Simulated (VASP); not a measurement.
Input of a VASP 6.6.1 run:

Contents of INCAR:

```
SYSTEM = Al12O
PREC     = Accurate       ! precision mode
ENCUT    = 520            ! plane-wave cutoff, eV
EDIFF    = 1E-6           ! SCF threshold, eV
ISMEAR   = 0              ! smearing method
SIGMA    = 0.1            ! smearing width, eV
LREAL    = .False.        ! projectors in reciprocal space
LASPH    = .True.         ! aspherical terms in the spheres
NELM     = 60             ! most SCF steps
ALGO     = Normal         ! electronic algorithm
ISIF     = 2              ! what is computed and relaxed
LWAVE    = .False.        ! write WAVECAR
LCHARG   = .False.        ! write CHGCAR
LDIPOL   = .True.       
IDIPOL   = 3            
DIPOL    = 0.5 0.5 0.329
GGA      = PE             ! functional
NBANDS   = 33             ! bands
```

The input KPOINTS:

```
Automatic mesh
0
Gamma
  6 6 1
  0 0 0
```

File POSCAR:

```
Al12O
1.0
    5.7135165837      0.0000000000      0.0000000000
   -2.8567582918      4.9480505064      0.0000000000
    0.0000000000      0.0000000000     20.1013782092
Al O
12 1
Direct
    0.3333333333      0.1666666667      0.1989913308
    0.3333333333      0.6666666667      0.1989913308
    0.8333333333      0.1666666667      0.1989913308
    0.8333333333      0.6666666667      0.1989913308
    0.1666666667      0.3333333333      0.3134471539
    0.1666666667      0.8333333333      0.3134471539
    0.6666666667      0.3333333333      0.3134471539
    0.6666666667      0.8333333333      0.3134471539
    0.0000000000      0.0000000000      0.4278999241
    0.0000000000      0.5000000000      0.4278999241
    0.5000000000      0.0000000000      0.4278999241
    0.5000000000      0.5000000000      0.4278999241
    0.0000000000      0.0000000000      0.5111405086
```

Potentials or basis: VASP PAW PBE potentials, release 64 (Al, O).

Launch:

```bash
$ cat potpaw_PBE.64/Al/POTCAR potpaw_PBE.64/O/POTCAR > POTCAR
$ mpirun -np 1 vasp_std > vasp.out
```

(1) What does it give for the band gap on the k mesh?

(2) What does it give for the largest force?

Answers

(1) zero (bands 21 and 22 overlap by 0.71 eV).

(2) 0.278 eV/Å.

The PBE single point behind this (13 atoms in its input) took 3.7 min of wall time on one MPI rank of Intel Xeon 6975P-C (Granite Rapids). The host was shared with other jobs, which can slow a run.
